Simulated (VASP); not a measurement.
The system is HfSiF.

```
Hf Si F
1.0
     2.95380    0.00000    0.00000
    -1.47690    2.55807    0.00000
     0.00000    0.00000    7.96048
Hf Si F
1 1 1
Cartesian
  0.0000 0.0000 0.9273
  0.0000 0.0000 3.6192
  1.4769 0.8527 7.4076
```

- Program: VASP 6.6.1
- Task: relaxation of cell and atoms
- Functional: PBE
- Potentials or basis: VASP PAW PBE potentials, release 64 (Hf_pv, Si, F)
- Cutoff: 600 eV
- k mesh: 18 × 18 × 6
- Occupations: gaussian, width 0.1 eV
- Spin: no spin polarisation

At the start: pressure -0.6 GPa; volume 20.05 Å³/atom.

Problem. Where does the relaxation end?

Solution. Over 25 steps the energy falls by 2.0 meV/atom and the volume is 20.36 Å³/atom (+1.6 %); space group P3m1 (No. 156, to 0.05 Å).

Step by step:
```
step  energy change (eV)  largest force (eV/Å)  pressure (GPa)  volume (Å³)
   1              0.0000                0.2178           -0.62        60.15
   2             -0.0049                0.0721            0.52        59.47
   3             -0.0051                0.0705            0.35        59.58
   4             -0.0054                0.0573           -0.07        59.86
   5             -0.0055                0.0219            0.06        59.78
   6             -0.0055                0.0137            0.03        59.84
   7             -0.0055                0.0225           -0.02        59.90
   8             -0.0055                0.0200           -0.04        59.88
   9             -0.0055                0.0170           -0.02        59.86
  10             -0.0056                0.0143            0.02        59.87
  11             -0.0056                0.0262            0.10        59.88
  12             -0.0056                0.0249            0.10        59.89
  13             -0.0056                0.0232            0.10        59.91
  14             -0.0057                0.0191            0.09        59.95
  15             -0.0057                0.0114            0.09        60.02
  16             -0.0058                0.0103            0.09        60.18
  17             -0.0059                0.0374            0.03        60.49
  18             -0.0059                0.0338            0.03        60.55
  19             -0.0061                0.0230            0.01        60.75
  20             -0.0061                0.0161           -0.11        61.14
  21             -0.0061                0.0129           -0.10        61.10
  22             -0.0061                0.0111           -0.04        60.92
  23             -0.0061                0.0137           -0.07        61.04
  24             -0.0061                0.0132           -0.09        61.07
  25             -0.0061                0.0090           -0.02        61.08
```

Final structure:
```cif
data_structure
_symmetry_space_group_name_H-M 'P 1'
_symmetry_Int_Tables_number 1
_cell_length_a 2.9612
_cell_length_b 2.9612
_cell_length_c 8.0440
_cell_angle_alpha 90.000
_cell_angle_beta 90.000
_cell_angle_gamma 120.000
_cell_volume 61.08
loop_
_atom_site_label
_atom_site_type_symbol
_atom_site_fract_x
_atom_site_fract_y
_atom_site_fract_z
_atom_site_occupancy
Hf1 Hf 0.00000 0.00000 0.11818 1
Si1 Si 0.00000 0.00000 0.44751 1
F1 F 0.66667 0.33333 0.93599 1
```

Caveat: an odd number of electrons without spin polarisation forces a metal; a magnetic or distorted state may lie lower.

Timing: the PBE cell relaxation behind this (3 atoms in its input) took 16 min (wall time) on one MPI rank of Intel Xeon Platinum 8488C (Sapphire Rapids). Launch command: `mpirun -np 1 vasp_std > vasp.out`. The host was shared, so the time is rough.
